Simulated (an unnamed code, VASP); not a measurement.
One calculation of Ag, two programs

```xyz
2
Lattice="-1.6126 1.6126 1.6126 1.6126 -1.6126 1.6126 3.2251 3.2251 0.0000" Properties=species:S:1:pos:R:3 pbc="T T T"
Ag   -0.0592   -0.0955    0.3535
Ag    1.6717    1.7080    1.2590
```

Change from the starting cell: all atoms moved at random, sigma 0.25 Å a component.

Alike in both runs: task single point; functional PBEsol; k mesh 12 × 12 × 8; occupations gaussian, width 0.15 eV; no spin polarisation.

```csv
,VASP,unnamed code
version,VASP 6.6.1,unnamed code
potentials or method,"VASP PAW PBE potentials, release 64 (Ag)","scalar-relativistic, plane waves, PAW"
plane-wave cutoff (eV),520,420
valence electrons in the cell,22,38
```

```csv
,VASP,unnamed code,unnamed code less VASP
gap on the k mesh at the Fermi level (eV),none,none,-
pressure (GPa),17.0,17.6,+0.64
"traceless stress, the component that is largest in VASP (GPa)",22.92,23.39,+0.470
rms of the force components (eV/Å),2.878,2.938,+0.0598
```

VASP's potentials were made for PBE, not for PBEsol. Atom by atom the forces differ by 0.060 eV/Å (rms over components). A gap of «none» marks a metal or a gap that the smearing closes. With one functional, cell and mesh, what is left measures potentials, basis and numerics. VASP's potentials hold 22 valence electrons a cell and the unnamed code's 38, so a difference there can come from the potentials and not from the codes.

Cost of the runs:

|  | VASP | unnamed code |
| --- | --- | --- |
| wall time | not given | 27 s |
| run on | 1 core | 1 thread |
| processor | Intel Xeon Platinum 8488C (Sapphire Rapids) | Arm Neoverse V1 |
| launch command | `mpirun -np 1 vasp_std > vasp.out` | `dft run input.yaml --threads 1 --pin off --max-ram 2560MiB --backend cpu --events-out ev --progress --plain --runs-dir out` |

Each run was timed once on a shared host, so it is rough. A time includes anything else that the run computed. The unnamed code was a development build. These times show the scale of the cost.
